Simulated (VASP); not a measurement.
A run of VASP 6.6.1 is set up as follows.

INCAR

```
SYSTEM = Bi
PREC     = Accurate       ! precision mode
ENCUT    = 500            ! plane-wave cutoff, eV
EDIFF    = 1E-6           ! SCF threshold, eV
ISMEAR   = 0              ! smearing method
SIGMA    = 0.1            ! smearing width, eV
LREAL    = .False.        ! projectors in reciprocal space
LASPH    = .True.         ! aspherical terms in the spheres
NELM     = 120            ! most SCF steps
ALGO     = Normal         ! electronic algorithm
ISIF     = 2              ! what is computed and relaxed
LWAVE    = .False.        ! write WAVECAR
LCHARG   = .False.        ! write CHGCAR
GGA      = PS             ! functional
NBANDS   = 14             ! bands
GGA_COMPAT= .False.
```

KPOINTS

```
regular mesh
0
Gamma
  16 16 16
  0 0 0
```

Contents of POSCAR:

```
Bi
1.0
    3.2203930208      0.0000000000      0.0000000000
    0.0000000000      3.2203930208      0.0000000000
    0.0000000000      0.0000000000      3.2203930208
Bi
1
Direct
    0.0000000000      0.0000000000      0.0000000000
```

Potentials or basis: VASP PAW PBE potentials, release 64 (Bi_d).

Command:

```bash
$ cat potpaw_PBE.64/Bi_d/POTCAR > POTCAR
$ mpirun -np 1 vasp_std > vasp.out
```

(1) Estimate the pressure.

(2) Estimate the band gap on the k mesh.

Answers

(1) 0.0 GPa.

(2) zero (an odd number of electrons rules out a gap without spin polarisation).

Caveat: the PAW data sets were made with another functional, which shifts forces and pressure a little; spin-orbit coupling is left out, which moves the levels of the heavy elements.

The PBEsol single point behind this took 21 s of wall time on one MPI rank of Intel Xeon 8481C. The host was shared with other jobs, which can slow a run.
